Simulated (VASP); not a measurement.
# CoGe3: relaxation of cell and atoms with PBEsol

CoGe3:

```xyz
4
Lattice="3.9258 0.0000 0.0000 0.0000 3.9258 0.0000 0.0000 0.0000 3.9258" Properties=species:S:1:pos:R:3 pbc="T T T"
Ge    0.0000    1.9629    1.9629
Ge    1.9629    0.0000    1.9629
Ge    1.9629    1.9629    0.0000
Co    0.0000    0.0000    0.0000
```

```yaml
Program: VASP 6.6.1
Task: relaxation of cell and atoms
Functional: PBEsol
Potentials_or_basis: VASP PAW PBE potentials, release 64 (Ge_d, Co)
Cutoff: 600 eV
k_mesh: 10 × 10 × 10
Occupations: gaussian, width 0.1 eV
Spin: no spin polarisation
Dipole_correction: no
Further_INCAR_settings: ALGO = Normal; EDIFF = 1e-07; IBRION = 2; EDIFFG = -0.01; NSW = 80; ISIF = 3
```

```
Relaxed volume                        : 15.15 Å³/atom
Relaxed cell                          : a = 3.928 Å, b = 3.928 Å, c = 3.928 Å, α = 90.00°, β = 90.00°, γ = 90.00°
Space group after relaxing (to 0.1 Å) : Pm-3m (No. 221)
Energy gained by relaxing             : 0.0 meV/atom
Ionic steps                           : 2
Pressure after relaxing               : -0.1 GPa
Band gap on the k mesh                : zero (an odd number of electrons rules out a gap without spin polarisation)
```

Final structure:
```
Ge Co
1.0
     3.92770    0.00000    0.00000
     0.00000    3.92770    0.00000
     0.00000    0.00000    3.92770
Ge Co
3 1
Cartesian
  0.0000 1.9638 1.9638
  1.9638 0.0000 1.9638
  1.9638 1.9638 0.0000
  0.0000 0.0000 0.0000
```

Levels at points of the mesh, in eV from the Fermi level:
```tsv
k point	band 23	band 24	band 25	band 26	band 27	band 28
(0.00, 0.00, 0.00)	-1.02	-1.02	-0.13	-0.13	0.43	3.60
(0.50, 0.00, 0.00)	-0.90	-0.56	-0.56	0.41	0.41	0.59
(0.50, 0.50, 0.00)	-0.75	-0.74	-0.07	0.57	1.34	1.34
(0.50, 0.50, 0.50)	-0.80	-0.66	-0.66	-0.20	-0.20	-0.20
```

It took 3.1 min on 1 thread of Oxide Virtual Turin-like Processor, with other jobs on the host, peak memory 0.22 GiB.

Caveat: the PAW data sets were made with another functional, which shifts forces and pressure a little; an odd number of electrons without spin polarisation forces a metal; a magnetic or distorted state may lie lower; the run has no spin polarisation. Spin polarisation is off, so any magnetic state and its effect on volume and gap are missing.
